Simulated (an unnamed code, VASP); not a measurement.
One calculation of Si8N, two programs

File INCAR:

```
SYSTEM = Si8N
PREC     = Accurate       ! precision mode
ENCUT    = 520            ! plane-wave cutoff, eV
EDIFF    = 1E-6           ! SCF threshold, eV
ISMEAR   = 0              ! smearing method
SIGMA    = 0.15           ! smearing width, eV
LREAL    = .False.        ! projectors in reciprocal space
LASPH    = .True.         ! aspherical terms in the spheres
NELM     = 80             ! most SCF steps
ALGO     = Normal         ! electronic algorithm
ISIF     = 2              ! what is computed and relaxed
LWAVE    = .False.        ! write WAVECAR
LCHARG   = .False.        ! write CHGCAR
GGA      = PE             ! functional
NBANDS   = 28             ! bands
```

KPOINTS

```
Automatic mesh
0
Gamma
  6 6 6
  0 0 0
```

The input POSCAR:

```
Si8N
1.0
    4.7218258405      2.7261474201      1.8874557466
   -4.7218258405      2.7261474201      1.8874557466
    0.0000000000     -5.4522948402      1.8874557466
Si N
8 1
Direct
    0.0198044603      0.7179030939      0.5216794332
    0.9801955397      0.2820969061      0.4783205668
    0.7140043589      0.7140043589      0.7140043589
    0.2820969061      0.4783205668      0.9801955397
    0.4783205668      0.9801955397      0.2820969061
    0.7179030939      0.5216794332      0.0198044603
    0.2859956411      0.2859956411      0.2859956411
    0.5216794332      0.0198044603      0.7179030939
   -0.1154302395      0.0216794332     -1.3135288730
```

Input for the unnamed code:

```yaml
crystal:
  lattice:
    - [4.7218258405, 2.7261474201, 1.8874557466]
    - [-4.7218258405, 2.7261474201, 1.8874557466]
    - [0.0, -5.4522948402, 1.8874557466]
  atoms:
    - { symbol: Si, position: [0.0198044603, 0.7179030939, 0.5216794332] }
    - { symbol: Si, position: [0.9801955397, 0.2820969061, 0.4783205668] }
    - { symbol: Si, position: [0.7140043589, 0.7140043589, 0.7140043589] }
    - { symbol: Si, position: [0.2820969061, 0.4783205668, 0.9801955397] }
    - { symbol: Si, position: [0.4783205668, 0.9801955397, 0.2820969061] }
    - { symbol: Si, position: [0.7179030939, 0.5216794332, 0.0198044603] }
    - { symbol: Si, position: [0.2859956411, 0.2859956411, 0.2859956411] }
    - { symbol: Si, position: [0.5216794332, 0.0198044603, 0.7179030939] }
    - { symbol: "N", position: [-0.1154302395, 0.0216794332, -1.313528873] }
basis:
  ecutwfc: 420
kpoints:
  mp_grid: { grid: [6, 6, 6] }
hamiltonian:
  xc: pbe
  pseudopotentials: { kind: paw, paw: { folder: soft_1 } }
scf:
  occupations: { method: gaussian, width: 0.15 }
output:
  forces: true
  stress: true
  eigenvalues: true
```

Alike in both runs: task single point; functional PBE; k mesh 6 × 6 × 6; occupations gaussian, width 0.15 eV; no spin polarisation.

|  | VASP | unnamed code |
| --- | --- | --- |
| version | VASP 6.6.1 | unnamed code |
| potentials or method | VASP PAW PBE potentials, release 64 (Si, N) | scalar-relativistic, plane waves, PAW |
| plane-wave cutoff (eV) | 520 | 420 |
| valence electrons in the cell | 37 | 37 |

```tsv
	VASP	unnamed code	unnamed code less VASP
gap on the k mesh at the Fermi level (eV)	none	none	-
pressure (GPa)	3.1	3.2	+0.08
traceless stress, the component that is largest in VASP (GPa)	-1.48	-1.48	+0.005
rms of the force components (eV/Å)	0.516	0.515	-0.0006
```

Atom by atom the forces differ by 0.004 eV/Å (rms over components). A gap of «none» marks a metal or a gap that the smearing closes. With one functional, cell and mesh, what is left measures potentials, basis and numerics.

Run times:

|  | unnamed code | VASP |
| --- | --- | --- |
| wall time | 11 s | not given |
| run on | 4 threads | 1 core |
| processor | Arm Neoverse V1 | Intel Xeon 6975P-C (Granite Rapids) |
| launch command | `dft run input.yaml --threads 4 --pin off --max-ram 8192MiB --backend cpu --events-out ev --progress --plain --runs-dir out` | `mpirun -np 1 vasp_std > vasp.out` |

Each run was timed once on a shared host, so it is rough. A run may also have computed things that aren't shown. The unnamed code was a development build. These times show the scale of the cost.
